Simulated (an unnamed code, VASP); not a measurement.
## Cu19W in VASP and in the unnamed code

```
Cu W
1.0
     5.13209    0.00000    0.00000
    -2.56604    4.44452    0.00000
     0.00000    0.00000   20.38070
Cu W
19 1
Cartesian
  0.0013 0.0008 6.0115
  3.8491 2.2223 5.9970
  -0.0013 4.4453 6.0115
  1.2830 2.2207 6.0115
  1.2830 0.7408 8.0773
  0.0057 2.9663 8.0795
  3.8491 0.7342 8.0795
  2.5604 2.9663 8.0795
  2.5644 1.4806 10.1576
  1.2830 3.7038 10.1706
  0.0016 1.4806 10.1576
  -1.2830 3.7056 10.1576
  2.5692 4.4463 12.2655
  1.2830 2.2187 12.2655
  -0.0031 4.4463 12.2655
  0.0056 2.9662 14.4399
  1.2830 0.7408 14.3378
  2.5605 2.9662 14.4399
  3.8491 0.7343 14.4399
  3.8491 2.2223 12.3619
```

Alike in both runs: functional PBE; k mesh 6 × 6 × 1; occupations methfessel-paxton of order 1, width 0.1 eV; no spin polarisation.

The unnamed code relaxed the structure, and its values are those at the end. VASP's run is a single point on that final structure, the one shown.

```csv
,VASP,unnamed code
version,VASP 6.6.1,unnamed code
potentials or method,"VASP PAW PBE potentials, release 64 (Cu, W_sv)","scalar-relativistic, plane waves, PAW"
plane-wave cutoff (eV),520,420
valence electrons in the cell,223,375
```

The unnamed code gave:

- gap on the k mesh at the Fermi level (eV): none
- rms of the force components (eV/Å): 0.018

**Question.** Which values does VASP return?

**Answer.** gap on the k mesh at the Fermi level (eV): none; rms of the force components (eV/Å): 0.021.

A gap of «none» marks a metal or a gap that the smearing closes. The functional is the same, so the differences come from potentials, cutoffs and numerics. VASP's potentials hold 223 valence electrons a cell and the unnamed code's 375, so a difference there can come from the potentials and not from the codes. The unnamed code's warnings: structure snapped to symmetry, vacuum density over bound.

Neither program's run includes spin-orbit coupling.

Run times:

- unnamed code: 38 s of wall time on 4 threads of an Intel Xeon 6975P-C (Granite Rapids), started by `dft run input.yaml --threads 4 --pin off --max-ram 10240MiB --backend cpu --events-out ev --progress --plain --runs-dir out`.

Each time is that of a single run on a shared host, so it is rough. The unnamed code's time covers its whole relaxation, of 3 steps. The unnamed code was a development build. These times show the scale of the cost.
